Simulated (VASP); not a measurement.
Set up this calculation in VASP 6.6.1, as the native input.

```
Task                   : single point
Functional             : r2SCAN
Potentials or basis    : VASP PAW PBE potentials, release 64 (V_sv)
Cutoff                 : 550 eV
k mesh                 : 16 × 16 × 16
Occupations            : gaussian, width 0.0276 eV
Spin                   : no spin polarisation
Hubbard terms          : V d U = 4.07 eV
Dipole correction      : no
Further INCAR settings : ALGO = Normal; EDIFF = 1e-06; NBANDS = 12
```

The system is V.

```
CELL_PARAMETERS angstrom
-1.50685 1.50685 1.50685
1.50685 -1.50685 1.50685
1.50685 1.50685 -1.50685
ATOMIC_POSITIONS crystal
V 0.00000 0.00000 0.00000
```

The input as run:

POSCAR

```
V
1.0
   -1.5068500000      1.5068500000      1.5068500000
    1.5068500000     -1.5068500000      1.5068500000
    1.5068500000      1.5068500000     -1.5068500000
V
1
Direct
    0.0000000000      0.0000000000      0.0000000000
```

INCAR.step1

```
SYSTEM = V
  ALGO = Normal
  EDIFF = 1E-5
  ENCUT = 550
  GGA = PE
  GGA_COMPAT = .False.
  ISMEAR = 0
  LASPH = .True.
  LCHARG = .False.
  LDAU = .True.
  LDAUJ = 0
  LDAUL = 2
  LDAUTYPE = 2
  LDAUU = 4.07
  LMAXMIX = 4
  LREAL = .False.
  LWAVE = .True.
  NBANDS = 12
  NELM = 200
  PREC = Accurate
  SIGMA = 0.0276
```

INCAR.step2

```
SYSTEM = V
  ALGO = Normal
  EDIFF = 1E-6
  ENCUT = 550
  GGA_COMPAT = .False.
  ISIF = 2
  ISMEAR = 0
  ISTART = 1
  LASPH = .True.
  LCHARG = .False.
  LDAU = .True.
  LDAUJ = 0
  LDAUL = 2
  LDAUPRINT = 1
  LDAUTYPE = 2
  LDAUU = 4.07
  LMAXMIX = 4
  LMIXTAU = .True.
  LREAL = .False.
  LWAVE = .False.
  METAGGA = R2SCAN
  NBANDS = 12
  NELM = 200
  PREC = Accurate
  SIGMA = 0.0276
```

KPOINTS

```
k-points
0
Gamma
  16 16 16
  0 0 0
```

Potentials or basis: VASP PAW PBE potentials, release 64 (V_sv).

Launch:

```sh
$ cat potpaw_PBE.64/V_sv/POTCAR > POTCAR
$ cp INCAR.step1 INCAR
$ mpirun -np 1 vasp_std > vasp.out
$ cp INCAR.step2 INCAR
$ mpirun -np 1 vasp_std > vasp.out
```

Results of the run:

```json
{
  "Pressure": "6.9 GPa",
  "Band gap on the k mesh": "zero (an odd number of electrons rules out a gap without spin polarisation)"
}
```

Caveat: the cell stands under pressure; the PAW data sets were made with another functional, which shifts forces and pressure a little; U without spin polarisation on a metal has little footing; the U is typed as a test and isn't derived for this compound.

It took 78 s on 1 thread of Intel(R) Xeon(R) Processor (Emerald Rapids) (shared host), peak memory 0.14 GiB.
